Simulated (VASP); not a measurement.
# GaP4 (F-43m) in VASP: a series of runs

The runs below take GaP4 through single point, relaxation of cell and atoms, with PBE.

Program: VASP 6.6.1. These are calculated values, not measurements. Logs are shortened: lines on timing, memory, paths and dates and some standing lists are left out, and cuts for length are marked.

**1. The cell of the first run**

It takes space group F-43m (No. 216, cubic). Conventional cell: a = 7.821 Å, b = 7.821 Å, c = 7.821 Å, α = 90.00°, β = 90.00°, γ = 90.00°. Ga (site symmetry -43m) has 4 P at 2.14 Å within 2.8 Å. P (site symmetry 3m) has 3 P at 2.03 Å and 1 Ga at 2.14 Å within 2.7 Å.

The cell was generated, and may not be a known phase.

**2. Single point, PBE**

INCAR

```
PREC = Accurate
ENCUT = 520
EDIFF = 1E-7
ISMEAR = 0
SIGMA = 0.1
LREAL = False
LASPH = True
NELM = 60
ALGO = Normal
ISIF = 2
LWAVE = False
LCHARG = False
GGA = PE
NBANDS = 24
```

KPOINTS

```
Automatic mesh
0
Gamma
  4 4 4
```

POSCAR

```
GaP4
1.0
    0.0000000000      3.9103238500      3.9103238500
    3.9103238500      0.0000000000      3.9103238500
    3.9103238500      3.9103238500      0.0000000000
Ga P
1 4
Direct
    0.5000000000      0.5000000000      0.5000000000
    0.3416852300      0.3416852300      0.3416852300
    0.3416852300      0.3416852300      0.9749443000
    0.3416852300      0.9749443000      0.3416852300
    0.9749443000      0.3416852300      0.3416852300
```

Potentials or basis: VASP PAW PBE potentials, release 64 (Ga_d, P).

The run is started by

```bash
cat potpaw_PBE.64/Ga_d/POTCAR potpaw_PBE.64/P/POTCAR > POTCAR
mpirun -np 1 vasp_std > vasp.out
```

OUTCAR:

```text
PREC = Accurate
   ENCUT = 520
   EDIFF = 1E-7
   ISMEAR = 0
   LREAL = False
   LASPH = True
   NELM = 60
   ISIF = 2
   GGA = PE

 ion  position               nearest neighbor table
   1  0.500  0.500  0.500-   3 2.14   4 2.14   5 2.14   2 2.14
   2  0.342  0.342  0.342-   3 2.03   4 2.03   5 2.03   1 2.14
   3  0.342  0.342  0.975-   2 2.03   4 2.03   5 2.03   1 2.14
   4  0.342  0.975  0.342-   2 2.03   3 2.03   5 2.03   1 2.14
   5  0.975  0.342  0.342-   2 2.03   3 2.03   4 2.03   1 2.14

  LATTYP: Found a face centered cubic cell.
 ALAT       =     7.8206477000

  Lattice vectors:

 A1 = (   0.0000000000,   3.9103238500,   3.9103238500)
 A2 = (   3.9103238500,   0.0000000000,   3.9103238500)
 A3 = (   3.9103238500,   3.9103238500,   0.0000000000)

Analysis of symmetry for initial positions (statically):
=====================================================================
 Subroutine PRICEL returns:
 Original cell was already a primitive cell.

 Routine SETGRP: Setting up the symmetry group for a
 face centered cubic supercell.

 Subroutine GETGRP returns: Found 24 space group operations
 (whereof 24 operations were pure point group operations)
 out of a pool of 48 trial point group operations.

The static configuration has the point symmetry T_d .

Analysis of symmetry for dynamics (positions and initial velocities):
=====================================================================
 Subroutine PRICEL returns:
 Original cell was already a primitive cell.

 Routine SETGRP: Setting up the symmetry group for a
 face centered cubic supercell.

 Subroutine GETGRP returns: Found 24 space group operations
 (whereof 24 operations were pure point group operations)
 out of a pool of 48 trial point group operations.

The dynamic configuration has the point symmetry T_d .

 Subroutine INISYM returns: Found 24 space group operations
 (whereof 24 operations are pure point group operations),
 and found     1 'primitive' translations

----------------------------------------------------------------------------------------

                                     Primitive cell

  volume of cell :     119.5827

  direct lattice vectors                    reciprocal lattice vectors
     0.000000000  3.910323850  3.910323850    -0.127866647  0.127866647  0.127866647
[... 75 lines left out ...]
   EDIFF  = 0.1E-06   stopping-criterion for ELM
   LREAL  =      F    real-space projection
   EDIFFG = 0.1E-05   stopping-criterion for IOM
   NSW    =      0    number of steps for IOM
   IBRION =     -1    ionic relax: 0-MD 1-quasi-New 2-CG
   NFREE  =      0    steps in history (QN), initial steepest desc. (CG)
   ISIF   =      2    stress and relaxation
   ISYM   =      2    0-nonsym 1-usesym 2-fastsym
   POTIM  = 0.5000    time-step for ionic-motion
   TEBEG  =    0.0;   TEEND  =   0.0 temperature during run
   PSTRESS=    0.0 pullay stress
   NELECT =      33.0000    total number of electrons
   NUPDOWN=      -1.0000    fix difference up-down
   EMIN   =  10.00;   EMAX   =-10.00  energy-range for DOS
   EFERMI =   0.00;   METHOD = LEGACY
   ISMEAR =     0;   SIGMA  =   0.10  broadening in eV -4-tet -1-fermi 0-gaus
   EFERMI_NEDOS =   21; number of points for ismear=-14 and -15
   IALGO  =     38    algorithm
   IMIX   =      4    mixing-type and parameters
     AMIX     =   0.40;   BMIX     =  1.00
     AMIX_MAG =   1.60;   BMIX_MAG =  1.00
  volume/ion in A,a.u.               =      23.92       161.40
  Fermi-wavevector in a.u.,A,eV,Ry     =   1.065835  2.014137 15.456284  1.136005
  Thomas-Fermi vector in A             =   2.201400
   LORBIT       =      0    0 simple, 1 ext, 2 COOP (PROOUT), +10 PAW based schemes
   GGA     = PE    functional components
   LHFCALC =     F    Hartree Fock is set to
   AEXX    =    0.0000 exact exchange contribution
   IVDW    =     0    specifies the selected vdW correction
   LEPSILON=     F    determine dielectric tensor
   LRPA    =     F    only Hartree local field effects (RPA)
 non-spin polarized calculation
 Gauss-broadening in eV      SIGMA  =   0.10
  energy-cutoff  :      520.00
  volume of cell :      119.58
 maximum number of plane-waves:      3250
 NGX is ok and might be reduce to    42

 number of electron      33.0000012 magnetization

 Free energy of the ion-electron system (eV)
  ---------------------------------------------------
  ext. energy  EPLUGINS =         0.00000000
  ---------------------------------------------------
  free energy    TOTEN  =       -17.01168712 eV

  energy without entropy =      -16.98349406  energy(sigma->0) =      -16.99759059

 E-fermi :   4.7550     XC(G=0):  -8.2630

 val. band max:        4.7393396177   @ k =   0.5000   0.0000   0.0000
 cond. band min:       4.7665866732   @ k =  -0.2500   0.5000   0.2500
 fundamental gap:      0.0272470555
 Fermi energy:         4.7550341552

 k-point     1 :       0.0000    0.0000    0.0000
  band No.  band energies     occupation
      1     -14.5249      2.00000
      2     -11.9004      2.00000
      3     -11.9004      2.00000
      4     -11.9004      2.00000
      5     -11.6821      2.00000
      6     -11.6821      2.00000
[... 205 lines left out ...]
     23       9.0177      0.00000
     24       9.6394      0.00000

------------------------ aborting loop because EDIFF is reached ----------------------------------------

  FORCE on cell =-STRESS in cart. coord.  units (eV):
  Direction    XX          YY          ZZ          XY          YZ          ZX
  --------------------------------------------------------------------------------------
  -------------------------------------------------------------------------------------
  Total       22.4234370     22.4234370     22.4234370      0.0000000     -0.0000000      0.0000000
  in kB      300.4308919    300.4308919    300.4308919      0.0000000     -0.0000000      0.0000000
  external PRESSURE =     300.4308919 kB  Pullay stress =       0.0000000 kB

 VOLUME and BASIS-vectors are now :
 -----------------------------------------------------------------------------
  energy-cutoff  :      520.00
  volume of cell :      119.58
      direct lattice vectors                 reciprocal lattice vectors
     0.000000000  3.910323850  3.910323850    -0.127866647  0.127866647  0.127866647
     3.910323850  0.000000000  3.910323850     0.127866647 -0.127866647  0.127866647
     3.910323850  3.910323850  0.000000000     0.127866647  0.127866647 -0.127866647

 POSITION                                       TOTAL-FORCE (eV/Angst)
 -----------------------------------------------------------------------------------
      3.91032      3.91032      3.91032         0.000000     -0.000000     -0.000000
      2.67220      2.67220      2.67220         3.012130      3.012130      3.012130
      5.14845      5.14845      2.67220        -3.012130     -3.012130      3.012130
      5.14845      2.67220      5.14845        -3.012130      3.012130     -3.012130
      2.67220      5.14845      5.14845         3.012130     -3.012130     -3.012130
 -----------------------------------------------------------------------------------
    total drift:                                0.000017      0.000017      0.000017

  FREE ENERGIE OF THE ION-ELECTRON SYSTEM (eV)
  ---------------------------------------------------
  free  energy   TOTEN  =       -17.0116871224 eV

  energy  without entropy=      -16.9834940631  energy(sigma->0) =      -16.99759059
```

OSZICAR:

```text
N       E                     dE             d eps       ncg     rms          rms(c)
DAV:   1     0.250541385857E+03    0.25054E+03   -0.14065E+04   384   0.149E+03
DAV:   2     0.114460975263E+02   -0.23910E+03   -0.22368E+03   424   0.389E+02
DAV:   3    -0.171269669084E+02   -0.28573E+02   -0.27835E+02   496   0.110E+02
DAV:   4    -0.182889200418E+02   -0.11620E+01   -0.11542E+01   544   0.244E+01
DAV:   5    -0.183145495355E+02   -0.25629E-01   -0.25622E-01   536   0.318E+00    0.194E+01
DAV:   6    -0.171236474390E+02    0.11909E+01   -0.23828E+00   504   0.149E+01    0.106E+01
DAV:   7    -0.170219036999E+02    0.10174E+00   -0.11976E+00   496   0.478E+00    0.356E+00
DAV:   8    -0.170099586122E+02    0.11945E-01   -0.10882E-01   464   0.241E+00    0.767E-01
DAV:   9    -0.170107591177E+02   -0.80051E-03   -0.18068E-02   512   0.138E+00    0.293E-01
DAV:  10    -0.170114184169E+02   -0.65930E-03   -0.19834E-03   496   0.350E-01    0.929E-02
DAV:  11    -0.170116619257E+02   -0.24351E-03   -0.39297E-04   512   0.136E-01    0.459E-02
DAV:  12    -0.170116507519E+02    0.11174E-04   -0.10553E-04   512   0.105E-01    0.274E-02
DAV:  13    -0.170116858809E+02   -0.35129E-04   -0.52578E-05   448   0.450E-02    0.215E-02
DAV:  14    -0.170116862615E+02   -0.38061E-06   -0.23723E-06   552   0.194E-02    0.103E-02
DAV:  15    -0.170116871266E+02   -0.86518E-06   -0.28195E-06   448   0.120E-02    0.195E-03
DAV:  16    -0.170116871224E+02    0.42269E-08   -0.32505E-07   512   0.379E-03
   1 F= -.17011687E+02 E0= -.16997591E+02  d E =-.281931E-01
```

stdout:

```text
POSCAR found type information on POSCAR GaP
 POSCAR found :  2 types and       5 ions
 scaLAPACK will be used
 LDA part: xc-table for (Slater+PW92), standard interpolation
 POSCAR, INCAR and KPOINTS ok, starting setup
 FFT: planning ... GRIDC
 FFT: planning ... GRID_SOFT
 FFT: planning ... GRID
 WAVECAR not read
 entering main loop
```

Run time: 21 s. Hardware: 1 thread of Intel Xeon 6975P-C (Granite Rapids), shared host; peak memory 0.25 GiB.

What came out:

| Item | Value |
| --- | --- |
| Free energy | -17.0117 eV |
| Pressure | 30.0 GPa |
| Largest force | 5.217 eV/Å |
| Band gap on the k mesh | zero (an odd number of electrons rules out a gap without spin polarisation) |

Forces on the atoms (eV/Å):
```
Ga   0.000  0.000  0.000
P    3.012  3.012  3.012
P   -3.012 -3.012  3.012
P   -3.012  3.012 -3.012
P    3.012 -3.012 -3.012
```

Caveat: the cell stands under pressure; an odd number of electrons without spin polarisation forces a metal; a magnetic or distorted state may lie lower.

**3. Single point, PBE**

This run uses another cell than the first one, of 48.48 Å³/atom.

INCAR

```
  PREC = Accurate
  ENCUT = 520
  EDIFF = 1E-6
  ISMEAR = 0
  SIGMA = 0.1
  LREAL = F
  LASPH = T
  NELM = 100
  ALGO = Normal
  ISIF = 2
  LWAVE = F
  LCHARG = T
  GGA = PE
  LELF = T
  LVHAR = T
  NBANDS = 24
```

KPOINTS

```
regular mesh
0
Gamma
  4 4 4
```

POSCAR

```
GaP4
1.0
    0.0000000000      4.9489439707      4.9489439707
    4.9489439707      0.0000000000      4.9489439707
    4.9489439707      4.9489439707      0.0000000000
Ga P
1 4
Direct
    0.5000000000      0.5000000000      0.5000000000
    0.3302156918      0.3302156918      0.3302156918
    0.3302156918      0.3302156918      1.0093529245
    0.3302156918      1.0093529245      0.3302156918
    1.0093529245      0.3302156918      0.3302156918
```

Potentials or basis: VASP PAW PBE potentials, release 64 (Ga_d, P).

The run is started by

```bash
cat potpaw_PBE.64/Ga_d/POTCAR potpaw_PBE.64/P/POTCAR > POTCAR
mpirun -np 1 vasp_std > vasp.out
```

OUTCAR:

```text
PREC = Accurate
   ENCUT = 520
   EDIFF = 1E-6
   ISMEAR = 0
   LREAL = F
   LASPH = T
   NELM = 100
   ISIF = 2
   GGA = PE

 ion  position               nearest neighbor table
   1  0.500  0.500  0.500-   5 2.91   4 2.91   3 2.91   2 2.91
   2  0.330  0.330  0.330-   3 2.25   4 2.25   5 2.25   1 2.91
   3  0.330  0.330  0.009-   2 2.25   4 2.25   5 2.25   1 2.91
   4  0.330  0.009  0.330-   2 2.25   3 2.25   5 2.25   1 2.91
   5  0.009  0.330  0.330-   2 2.25   3 2.25   4 2.25   1 2.91

  LATTYP: Found a face centered cubic cell.
 ALAT       =     9.8978879414

  Lattice vectors:

 A1 = (   0.0000000000,   4.9489439707,   4.9489439707)
 A2 = (   4.9489439707,   0.0000000000,   4.9489439707)
 A3 = (   4.9489439707,   4.9489439707,   0.0000000000)

Analysis of symmetry for initial positions (statically):
=====================================================================
 Subroutine PRICEL returns:
 Original cell was already a primitive cell.

 Routine SETGRP: Setting up the symmetry group for a
 face centered cubic supercell.

 Subroutine GETGRP returns: Found 24 space group operations
 (whereof 24 operations were pure point group operations)
 out of a pool of 48 trial point group operations.

The static configuration has the point symmetry T_d .

Analysis of symmetry for dynamics (positions and initial velocities):
=====================================================================
 Subroutine PRICEL returns:
 Original cell was already a primitive cell.

 Routine SETGRP: Setting up the symmetry group for a
 face centered cubic supercell.

 Subroutine GETGRP returns: Found 24 space group operations
 (whereof 24 operations were pure point group operations)
 out of a pool of 48 trial point group operations.

The dynamic configuration has the point symmetry T_d .

[... 103 lines left out ...]
   EFERMI_NEDOS =   21; number of points for ismear=-14 and -15
   IALGO  =     38    algorithm
   IMIX   =      4    mixing-type and parameters
     AMIX     =   0.40;   BMIX     =  1.00
     AMIX_MAG =   1.60;   BMIX_MAG =  1.00
  volume/ion in A,a.u.               =      48.48       327.19
  Fermi-wavevector in a.u.,A,eV,Ry     =   0.842152  1.591436  9.649515  0.709219
  Thomas-Fermi vector in A             =   1.956812
   LORBIT       =      0    0 simple, 1 ext, 2 COOP (PROOUT), +10 PAW based schemes
   GGA     = PE    functional components
   LHFCALC =     F    Hartree Fock is set to
   AEXX    =    0.0000 exact exchange contribution
   IVDW    =     0    specifies the selected vdW correction
   LEPSILON=     F    determine dielectric tensor
   LRPA    =     F    only Hartree local field effects (RPA)
 non-spin polarized calculation
 Gauss-broadening in eV      SIGMA  =   0.10
  energy-cutoff  :      520.00
  volume of cell :      242.42
 maximum number of plane-waves:      6588
 NGX is ok and might be reduce to    54

 number of electron      33.0000001 magnetization

 Free energy of the ion-electron system (eV)
  ---------------------------------------------------
  ext. energy  EPLUGINS =         0.00000000
  ---------------------------------------------------
  free energy    TOTEN  =       -22.09757506 eV

  energy without entropy =      -22.06463334  energy(sigma->0) =      -22.08110420

 E-fermi :   0.7466     XC(G=0):  -5.6161

 val. band max:        0.7131023711   @ k =   0.5000   0.2500   0.0000
 cond. band min:       0.8310061309   @ k =   0.5000   0.2500   0.0000
 fundamental gap:      0.1179037598
 Fermi energy:         0.7465534840

 k-point     1 :       0.0000    0.0000    0.0000
  band No.  band energies     occupation
      1     -15.6345      2.00000
      2     -14.9376      2.00000
      3     -14.9376      2.00000
      4     -14.9376      2.00000
      5     -14.9256      2.00000
      6     -14.9256      2.00000
[... 205 lines left out ...]
     23       3.5049      0.00000
     24       4.5618      0.00000

------------------------ aborting loop because EDIFF is reached ----------------------------------------

  FORCE on cell =-STRESS in cart. coord.  units (eV):
  Direction    XX          YY          ZZ          XY          YZ          ZX
  --------------------------------------------------------------------------------------
  -------------------------------------------------------------------------------------
  Total       -0.1668308     -0.1668308     -0.1668308      0.0000000     -0.0000000     -0.0000000
  in kB       -1.1026030     -1.1026030     -1.1026030      0.0000000     -0.0000000     -0.0000000
  external PRESSURE =      -1.1026030 kB  Pullay stress =       0.0000000 kB

 VOLUME and BASIS-vectors are now :
 -----------------------------------------------------------------------------
  energy-cutoff  :      520.00
  volume of cell :      242.42
      direct lattice vectors                 reciprocal lattice vectors
     0.000000000  4.948943971  4.948943971    -0.101031655  0.101031655  0.101031655
     4.948943971  0.000000000  4.948943971     0.101031655 -0.101031655  0.101031655
     4.948943971  4.948943971  0.000000000     0.101031655  0.101031655 -0.101031655

 POSITION                                       TOTAL-FORCE (eV/Angst)
 -----------------------------------------------------------------------------------
      4.94894      4.94894      4.94894         0.000000      0.000000      0.000000
      3.26844      3.26844      3.26844        -0.098769     -0.098769     -0.098769
      1.68051      1.68051      3.26844         0.098769      0.098769     -0.098769
      1.68051      3.26844      1.68051         0.098769     -0.098769      0.098769
      3.26844      1.68051      1.68051        -0.098769      0.098769      0.098769
 -----------------------------------------------------------------------------------
    total drift:                                0.000000      0.000000      0.000000

  FREE ENERGIE OF THE ION-ELECTRON SYSTEM (eV)
  ---------------------------------------------------
  free  energy   TOTEN  =       -22.0975750594 eV

  energy  without entropy=      -22.0646333376  energy(sigma->0) =      -22.08110420
```

OSZICAR:

```text
N       E                     dE             d eps       ncg     rms          rms(c)
DAV:   1     0.200184133424E+03    0.20018E+03   -0.12912E+04   384   0.117E+03
DAV:   2     0.115969747487E+00   -0.20007E+03   -0.18767E+03   488   0.271E+02
DAV:   3    -0.219425862915E+02   -0.22059E+02   -0.21737E+02   504   0.864E+01
DAV:   4    -0.227617961335E+02   -0.81921E+00   -0.81496E+00   528   0.187E+01
DAV:   5    -0.227934077171E+02   -0.31612E-01   -0.31571E-01   504   0.296E+00    0.110E+01
DAV:   6    -0.221424624233E+02    0.65095E+00   -0.13906E+00   472   0.575E+00    0.579E+00
DAV:   7    -0.221083091085E+02    0.34153E-01   -0.72083E-01   512   0.327E+00    0.171E+00
DAV:   8    -0.221006130406E+02    0.76961E-02   -0.17538E-01   432   0.254E+00    0.630E-01
DAV:   9    -0.220960715418E+02    0.45415E-02   -0.29524E-02   456   0.110E+00    0.229E-01
DAV:  10    -0.220973674943E+02   -0.12960E-02   -0.38378E-03   480   0.323E-01    0.146E-01
DAV:  11    -0.220975136994E+02   -0.14621E-03   -0.44419E-04   456   0.116E-01    0.612E-02
DAV:  12    -0.220975545459E+02   -0.40847E-04   -0.28944E-04   488   0.851E-02    0.537E-02
DAV:  13    -0.220975749094E+02   -0.20364E-04   -0.75470E-05   408   0.479E-02    0.241E-02
DAV:  14    -0.220975744184E+02    0.49105E-06   -0.15442E-05   520   0.197E-02    0.225E-02
DAV:  15    -0.220975750594E+02   -0.64102E-06   -0.21765E-06   408   0.866E-03
   1 F= -.22097575E+02 E0= -.22081104E+02  d E =-.329417E-01
```

stdout:

```text
POSCAR found type information on POSCAR GaP
 POSCAR found :  2 types and       5 ions
 scaLAPACK will be used
 LDA part: xc-table for (Slater+PW92), standard interpolation
 POSCAR, INCAR and KPOINTS ok, starting setup
 FFT: planning ... GRIDC
 FFT: planning ... GRID_SOFT
 FFT: planning ... GRID
 WAVECAR not read
 entering main loop
```

It took 55 s on 1 thread of Intel Xeon 6975P-C (Granite Rapids), shared host; peak memory 0.4 GiB.

What came out:

- Free energy: -22.0976 eV
- Pressure: -0.1 GPa
- Largest force: 0.171 eV/Å
- Band gap on the k mesh: zero (an odd number of electrons rules out a gap without spin polarisation)

Forces on the atoms (eV/Å):
```
Ga   0.000  0.000  0.000
P   -0.099 -0.099 -0.099
P    0.099  0.099 -0.099
P    0.099 -0.099  0.099
P   -0.099  0.099  0.099
```

Caveat: an odd number of electrons without spin polarisation forces a metal; a magnetic or distorted state may lie lower.

(Continued in part 2 of 2.)

The gap in the log of VASP goes by the Fermi energy; the results here count the filled bands.